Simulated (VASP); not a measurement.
KLiCl2: single point with r2SCAN

The system is KLiCl2.

```
CELL_PARAMETERS angstrom
1.90596 1.10041 6.81797
-1.90596 1.10041 6.81797
0.00000 -2.20081 6.81797
ATOMIC_POSITIONS crystal
Li 0.00000 0.00000 0.00000
K 0.50000 0.50000 0.50000
Cl 0.26601 0.26601 0.26601
Cl 0.73399 0.73399 0.73399
```

This cell differs from its parent crystal: biaxial xy strain -4.2%.

```json
{"Program": "VASP 6.6.1", "Task": "single point", "Functional": "r2SCAN", "Potentials or basis": "VASP PAW PBE potentials, release 64 (Li_sv, K_sv, Cl)", "Cutoff": "830 eV", "k mesh": "8 × 8 × 8", "Occupations": "gaussian, width 0.01 eV", "Spin": "no spin polarisation", "Dipole correction": "no", "Further INCAR settings": "ALGO = Normal; EDIFF = 1e-06; NBANDS = 21"}
```

```json
{
 "Pressure": "2.2 GPa",
 "Largest force": "0.035 eV/Å",
 "Band gap on the k mesh": "6.16 eV"
}
```

Forces in eV/Å, atoms in the order of the input:
```
Li   0.000  0.000  0.000
K    0.000  0.000  0.000
Cl   0.000  0.000  0.035
Cl   0.000  0.000 -0.035
```

Stress tensor (GPa, compression positive):
```
2.49 0.00 0.00
0.00 2.49 0.00
0.00 0.00 1.71
```

Levels at points of the mesh, in eV from the valence-band top:
| k point | band 10 | band 11 | band 12 | band 13 | band 14 | band 15 | band 16 | band 17 |
| --- | --- | --- | --- | --- | --- | --- | --- | --- |
| (0.00, 0.00, 0.00) | -0.32 | -0.10 | 0.00 | 0.00 | 6.16 | 7.88 | 8.39 | 9.70 |
| (0.50, 0.00, 0.00) | -1.08 | -0.90 | -0.42 | -0.20 | 7.20 | 9.07 | 9.16 | 10.27 |
| (0.50, 0.50, 0.00) | -0.79 | -0.73 | -0.59 | -0.33 | 6.84 | 8.11 | 9.07 | 11.12 |
| (0.50, 0.50, 0.50) | -0.20 | -0.20 | -0.12 | -0.12 | 7.04 | 7.56 | 8.27 | 9.89 |

Wall time 110 min on 1 thread of Oxide Virtual Turin-like Processor (shared host), peak memory 0.9 GiB.

Caveat: the cell differs from its parent crystal (biaxial xy strain -4.2%); the PAW data sets were made with another functional, which shifts forces and pressure a little. A k mesh can miss the band edges.
